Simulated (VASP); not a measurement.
# Si16C16N (a cell with a defect) in VASP: single point with PBE

Aim: the single point of Si16C16N (a cell with a defect) with PBE.

Everything below comes from runs of VASP 6.6.1. Logs are shortened: lines on timing, memory, paths and dates and some standing lists are left out, and cuts for length are marked.

### 1 The cell of the first run

The cell holds a defect, 33 atoms: a = 6.188 Å, b = 6.188 Å, c = 10.129 Å, α = 90.00°, β = 90.00°, γ = 120.00°.

### 2 Single point, PBE

Input file INCAR:

```
SYSTEM = Si16C16N
  PREC = Accurate
  ENCUT = 520
  EDIFF = 1E-6
  ISMEAR = -1
  SIGMA = 0.01
  LREAL = Auto
  LASPH = .True.
  NELM = 120
  ALGO = Normal
  ISIF = 2
  LWAVE = .False.
  LCHARG = .True.
  GGA = PE
  LELF = .True.
  LVHAR = .True.
  NELECT = 134.0
  NBANDS = 88
  GGA_COMPAT = .False.
```

Input file KPOINTS:

```
Automatic mesh
0
Gamma
  1 1 1
  0 0 0
```

Input file POSCAR:

```
Si16C16N
1.0
    6.1879230300      0.0000000600      0.0000000000
   -3.0939615600      5.3588985100      0.0000000000
    0.0000000000      0.0000000000     10.1287833600
Si C N
16 16 1
Direct
    0.3296354990      0.1607916214      0.9513720116
    0.1635615851      0.3435338413      0.4412088640
   -0.0628232454      0.0534811404      0.6412297281
   -0.0125683753      0.0038535906      0.1986613721
    0.3288419036      0.6624239988      0.9446318141
    0.1517665680      0.8394415350      0.4415140339
    0.0068933520      0.5031479873      0.6918121112
   -0.0063804367      0.5030341581      0.1952424027
    0.8251599057      0.1661096863      0.9446433653
    0.6572234761      0.3339884040      0.4422922123
    0.4881020428     -0.0156560213      0.6917830850
    0.4882248896     -0.0023616848      0.1952392434
    0.8304940454      0.6616902603      0.9513552277
    0.6476166854      0.8275778974      0.4411373845
    0.4935413517      0.4980730584      0.6895713682
    0.4906846303      0.5005345717      0.1953379720
    0.3248750894      0.1301603266      0.7683404535
    0.1619467494      0.3429380099      0.2528195055
   -0.0179547119      0.0090591380      0.4676923014
   -0.0087541694      0.0000455318      0.0066193537
    0.3314520277      0.6597262429      0.7546332791
    0.1545793617      0.8366885438      0.2522059076
   -0.0078779103      0.5065195759      0.5041290566
   -0.0035057534      0.4971424623      0.0088796449
    0.8059682775      0.1852904939      0.7554088905
    0.6587825273      0.3324849234      0.2537095433
    0.4847071709     -0.0009283678      0.5041082249
    0.4941621068     -0.0052324241      0.0089148910
    0.8610827952      0.6664882609      0.7682948409
    0.6483133152      0.8292743281      0.2527953170
    0.4937132778      0.4974430782      0.5017590780
    0.4962828141      0.4949970531      0.0068528467
    0.0773841163     -0.0856827208      0.7194962851
```

Potentials or basis: VASP PAW PBE potentials, release 64 (Si, C, N).

Launch:

```sh
> cat potpaw_PBE.64/Si/POTCAR potpaw_PBE.64/C/POTCAR potpaw_PBE.64/N/POTCAR > POTCAR
> mpirun -np 1 vasp_gam > vasp.out
```

OUTCAR:

```text
SYSTEM = Si16C16N
   PREC = Accurate
   ENCUT = 520
   EDIFF = 1E-6
   ISMEAR = -1
   LREAL = Auto
   LASPH = .True.
   NELM = 120
   ISIF = 2
   GGA = PE
   NELECT = 134.0

 ion  position               nearest neighbor table
   1  0.330  0.161  0.951-  17 1.86  28 1.86  32 1.88  20 1.90  12 3.01   9 3.05  16 3.07   5 3.08
                            13 3.09  13 3.10   4 3.11   5 3.11   9 3.14
   2  0.164  0.344  0.441-  19 1.81  31 1.87  23 1.90  18 1.91   3 2.60  14 3.00  16 3.05   7 3.05
                             8 3.05   4 3.06  15 3.08   6 3.08  10 3.08  10 3.10   6 3.11
   3  0.937  0.053  0.641-  33 1.69  19 1.82  25 1.82  29 2.55  17 2.55  14 2.60   2 2.60  11 2.64
                             7 2.64   6 3.06
   4  0.987  0.004  0.199-  22 1.87  18 1.90  30 1.90  20 1.95   6 3.03  14 3.06   2 3.06   8 3.07
                            12 3.07  16 3.09  16 3.09   9 3.11   1 3.11  13 3.11  12 3.12   8 3.12
   5  0.329  0.662  0.945-  24 1.90  28 1.90  32 1.90  21 1.92  16 3.08   1 3.08  13 3.08   7 3.09
                            11 3.09   9 3.09   9 3.09  13 3.11   1 3.11  12 3.11   8 3.11  15 3.13
   6  0.152  0.839  0.442-  19 1.84  23 1.89  27 1.89  22 1.92   4 3.03   3 3.06   8 3.08  12 3.08
                             2 3.08  14 3.08  10 3.09  10 3.09  14 3.11   2 3.11  11 3.11   7 3.11
   7  0.007  0.503  0.692-  29 1.83  25 1.84  21 1.85  23 1.90  33 2.37   3 2.64  11 2.98  15 3.03
                             2 3.05   5 3.09   6 3.11   9 3.13  10 3.15
   8  0.994  0.503  0.195-  18 1.85  22 1.88  24 1.89  26 1.89  13 3.01   2 3.05  12 3.06   4 3.07
                             6 3.08  16 3.08  10 3.08  16 3.10   5 3.11   9 3.11   4 3.12  12 3.13
   9  0.825  0.166  0.945-  20 1.89  28 1.89  24 1.89  25 1.93   1 3.05  13 3.05   5 3.09   5 3.09
[... 18 lines left out ...]
  20  0.991  0.000  0.007-   9 1.89  13 1.90   1 1.90   4 1.95
  21  0.331  0.660  0.755-   7 1.85  11 1.85  15 1.86   5 1.92
  22  0.155  0.837  0.252-   4 1.87  12 1.88   8 1.88   6 1.92
  23  0.992  0.507  0.504-   6 1.89  10 1.90   2 1.90   7 1.90
  24  0.996  0.497  0.009-  13 1.86   8 1.89   9 1.89   5 1.90
  25  0.806  0.185  0.755-   3 1.82   7 1.84  11 1.84   9 1.93
  26  0.659  0.332  0.254-   8 1.89  12 1.89  16 1.90  10 1.91
  27  0.485  0.999  0.504-   6 1.89  10 1.90  14 1.90  11 1.90
  28  0.494  0.995  0.009-   1 1.86  12 1.89   9 1.89   5 1.90
  29  0.861  0.666  0.768-  33 1.53   7 1.83  13 1.86  15 2.13   3 2.55
  30  0.648  0.829  0.253-  12 1.85  16 1.86   4 1.90  14 1.91
  31  0.494  0.497  0.502-  10 1.85   2 1.87  14 1.87  15 1.90
  32  0.496  0.495  0.007-   1 1.88  13 1.88   5 1.90  16 1.91
  33  0.077  0.914  0.719-  17 1.53  29 1.53   3 1.69  11 2.37   7 2.37

  LATTYP: Found a hexagonal cell.
 ALAT       =     6.1879230300
 C/A-ratio  =     1.6368631786

  Lattice vectors:

 A1 = (   6.1879230300,   0.0000000600,   0.0000000000)
 A2 = (  -3.0939615600,   5.3588985100,   0.0000000000)
 A3 = (   0.0000000000,   0.0000000000,  10.1287833600)

Analysis of symmetry for initial positions (statically):
=====================================================================
 Subroutine PRICEL returns:
 Original cell was already a primitive cell.

 Routine SETGRP: Setting up the symmetry group for a
 hexagonal supercell.

 Subroutine GETGRP returns: Found  1 space group operations
 (whereof  1 operations were pure point group operations)
 out of a pool of 24 trial point group operations.

The static configuration has the point symmetry C_1 .

Analysis of symmetry for dynamics (positions and initial velocities):
=====================================================================
 Subroutine PRICEL returns:
 Original cell was already a primitive cell.

 Routine SETGRP: Setting up the symmetry group for a
 hexagonal supercell.

 Subroutine GETGRP returns: Found  1 space group operations
 (whereof  1 operations were pure point group operations)
 out of a pool of 24 trial point group operations.

The dynamic configuration has the point symmetry C_1 .

 Subroutine INISYM returns: Found  1 space group operations
 (whereof  1 operations are pure point group operations),
 and found     1 'primitive' translations

----------------------------------------------------------------------------------------

                                     Primitive cell

  volume of cell :     335.8750

  direct lattice vectors                    reciprocal lattice vectors
     6.187923030  0.000000060  0.000000000     0.161605112  0.093302757  0.000000000
    -3.093961560  5.358898510  0.000000000    -0.000000002  0.186605511  0.000000000
[... 75 lines left out ...]

----------------------------------------------------------------------------------------

 KPOINTS: Automatic mesh

Automatic generation of k-mesh.
 Grid dimensions read from file:
 generate k-points for:    1    1    1

 Generating k-lattice:

  Cartesian coordinates                     Fractional coordinates (reciprocal lattice)
     0.161605112  0.093302757  0.000000000     1.000000000  0.000000000  0.000000000
    -0.000000002  0.186605511  0.000000000     0.000000000  1.000000000  0.000000000
     0.000000000  0.000000000  0.098728541     0.000000000  0.000000000  1.000000000

  Length of vectors
     0.186605511  0.186605511  0.098728541

  Shift w.r.t. Gamma in fractional coordinates (k-lattice)
     0.000000000  0.000000000  0.000000000

 Subroutine IBZKPT returns following result:
 ===========================================

 Found      1 irreducible k-points:

 Following reciprocal coordinates:
            Coordinates               Weight
  0.000000  0.000000  0.000000      1.000000
   k-points           NKPTS =      1   k-points in BZ     NKDIM =      1   number of bands    NBANDS=     88
   number of dos      NEDOS =    301   number of ions     NIONS =     33
   total plane-waves  NPLWV = 184320
   dimension x,y,z NGX =    48 NGY =   48 NGZ =   80
   dimension x,y,z NGXF=    96 NGYF=   96 NGZF=  160
   ions per type =              16  16   1
   NGX,Y,Z   is equivalent  to a cutoff of  12.90, 12.90, 13.13 a.u.
   NGXF,Y,Z  is equivalent  to a cutoff of  25.79, 25.79, 26.26 a.u.
 SYSTEM =  Si16C16N
   PREC   = accura    normal or accurate (medium, high low for compatibility)
   ISTART =      0    job   : 0-new  1-cont  2-samecut
   ICHARG =      2    charge: 1-file 2-atom 10-const
   ISPIN  =      1    spin polarized calculation?
   LNONCOLLINEAR =      F non collinear calculations
   LSORBIT =      F    spin-orbit coupling
   LASPH  =      T    aspherical Exc in radial PAW
   ENCUT  =  520.0 eV  38.22 Ry    6.18 a.u.  11.51 11.51 18.83*2*pi/ulx,y,z
   NELM   =    120;   NELMIN=  2; NELMDL= -5     # of ELM steps
   EDIFF  = 0.1E-05   stopping-criterion for ELM
   LREAL  =      T    real-space projection
   EDIFFG = 0.1E-04   stopping-criterion for IOM
   NSW    =      0    number of steps for IOM
   IBRION =     -1    ionic relax: 0-MD 1-quasi-New 2-CG
   NFREE  =      0    steps in history (QN), initial steepest desc. (CG)
   ISIF   =      2    stress and relaxation
   ISYM   =      2    0-nonsym 1-usesym 2-fastsym
   POTIM  = 0.5000    time-step for ionic-motion
   TEBEG  =    0.0;   TEEND  =   0.0 temperature during run
   PSTRESS=    0.0 pullay stress
   NELECT =     134.0000    total number of electrons
   NUPDOWN=      -1.0000    fix difference up-down
   EMIN   =  10.00;   EMAX   =-10.00  energy-range for DOS
   EFERMI =   0.00;   METHOD = LEGACY
   ISMEAR =    -1;   SIGMA  =   0.01  broadening in eV -4-tet -1-fermi 0-gaus
   EFERMI_NEDOS =   21; number of points for ismear=-14 and -15
   IALGO  =     38    algorithm
   IMIX   =      4    mixing-type and parameters
     AMIX     =   0.40;   BMIX     =  1.00
     AMIX_MAG =   1.60;   BMIX_MAG =  1.00
  volume/ion in A,a.u.               =      10.18        68.68
  Fermi-wavevector in a.u.,A,eV,Ry     =   1.205176  2.277453 19.761775  1.452450
  Thomas-Fermi vector in A             =   2.340880
   LORBIT       =      0    0 simple, 1 ext, 2 COOP (PROOUT), +10 PAW based schemes
   GGA     = PE    functional components
   LHFCALC =     F    Hartree Fock is set to
   AEXX    =    0.0000 exact exchange contribution
   IVDW    =     0    specifies the selected vdW correction
   LEPSILON=     F    determine dielectric tensor
   LRPA    =     F    only Hartree local field effects (RPA)
 non-spin polarized calculation
  energy-cutoff  :      520.00
  volume of cell :      335.88
 maximum number of plane-waves:      4519
 NGX is ok and might be reduce to    48

 number of electron     134.0000001 magnetization

 Free energy of the ion-electron system (eV)
  ---------------------------------------------------
  ext. energy  EPLUGINS =         0.00000000
  ---------------------------------------------------
  free energy    TOTEN  =      -216.19624238 eV

  energy without entropy =     -216.19624238  energy(sigma->0) =     -216.19624238

 E-fermi :   9.5780     XC(G=0): -11.3872

 val. band max:        9.2902035128   @ k =   0.0000   0.0000   0.0000
 cond. band min:      10.1793512841   @ k =   0.0000   0.0000   0.0000
 fundamental gap:      0.8891477714
 Fermi energy:         9.5779777283

 k-point     1 :       0.0000    0.0000    0.0000
  band No.  band energies     occupation
      1      -9.5637      2.00000
      2      -6.9720      2.00000
      3      -6.1695      2.00000
      4      -5.3996      2.00000
      5      -4.3747      2.00000
      6      -4.1127      2.00000
[... 71 lines left out ...]
     78      12.9276      0.00000
     79      12.9370      0.00000
 [bands above 79 left out]

------------------------ aborting loop because EDIFF is reached ----------------------------------------

  FORCE on cell =-STRESS in cart. coord.  units (eV):
  Direction    XX          YY          ZZ          XY          YZ          ZX
  --------------------------------------------------------------------------------------
  -------------------------------------------------------------------------------------
  Total       41.3935989     29.1658033     18.5309523    -10.5331486     -4.1795194      7.2660289
  in kB      197.4540516    139.1255216     88.3955906    -50.2447943    -19.9369725     34.6601136
  external PRESSURE =     141.6583879 kB  Pullay stress =       0.0000000 kB

 VOLUME and BASIS-vectors are now :
 -----------------------------------------------------------------------------
  energy-cutoff  :      520.00
  volume of cell :      335.88
      direct lattice vectors                 reciprocal lattice vectors
     6.187923030  0.000000060  0.000000000     0.161605112  0.093302757  0.000000000
    -3.093961560  5.358898510  0.000000000    -0.000000002  0.186605511  0.000000000
     0.000000000  0.000000000 10.128783360     0.000000000  0.000000000  0.098728541

 POSITION                                       TOTAL-FORCE (eV/Angst)
 -----------------------------------------------------------------------------------
      1.54228      0.86167      9.63624         0.005667      0.002391      0.001599
     -0.05077      1.84096      4.46891         0.006617     -0.018640     -0.002217
      5.63371      0.28660      6.49488        -0.013264     -0.018821     -0.015680
      6.09823      0.02065      2.01220        -0.001178     -0.003867      0.003665
     -0.01467      3.54986      9.56797        -0.001501      0.002330      0.002701
     -1.65808      4.49848      4.47200        -0.012963      0.011942      0.002512
[... 25 lines left out ...]
      1.53946      2.65264      0.06941         0.003320     -0.001000     -0.000660
     -2.35002      4.89973      7.28762        -0.014449     -0.019285      0.003829
 -----------------------------------------------------------------------------------
    total drift:                               -0.004530      0.024060     -0.012632

  FREE ENERGIE OF THE ION-ELECTRON SYSTEM (eV)
  ---------------------------------------------------
  free  energy   TOTEN  =      -216.1962423788 eV

  energy  without entropy=     -216.1962423788  energy(sigma->0) =     -216.19624238
```

It took 2.2 min on 1 thread of Intel Xeon 8481C, shared host; peak memory 0.4 GiB.

Results:

```
Free energy   : -216.1962 eV
Largest force : 0.029 eV/Å
```

Forces on the atoms (eV/Å):
```
Si   0.006  0.002  0.002
Si   0.007 -0.019 -0.002
Si  -0.013 -0.019 -0.016
Si  -0.001 -0.004  0.004
Si  -0.002  0.002  0.003
Si  -0.013  0.012  0.003
Si  -0.008 -0.010  0.009
Si   0.003  0.002  0.000
Si  -0.001  0.004  0.000
Si  -0.009 -0.004  0.006
Si   0.011 -0.002  0.002
Si   0.002 -0.003  0.005
Si   0.003 -0.006  0.001
Si   0.010  0.008  0.017
Si   0.004  0.004  0.000
Si   0.000  0.001  0.005
C    0.022  0.019  0.004
C   -0.003  0.007 -0.002
C    0.011  0.005 -0.003
C    0.005 -0.001 -0.005
C   -0.012  0.008 -0.014
C    0.000 -0.005 -0.007
C    0.006  0.001  0.011
C   -0.001  0.006  0.007
C   -0.006  0.010 -0.011
C    0.003 -0.002 -0.006
C   -0.012  0.000  0.003
C    0.002  0.008 -0.003
C    0.000 -0.013  0.004
C   -0.011  0.005 -0.006
C    0.005  0.002 -0.014
C    0.003 -0.001 -0.001
N   -0.014 -0.019  0.004
```

Caveat: the k points lie up to 1.17 Å⁻¹ apart, too coarse for converged energies, forces and pressures; the cell carries a net charge on a neutralising background, which shifts energy and pressure; the cell is charged against a uniform background, so pressure and absolute levels hang on convention.
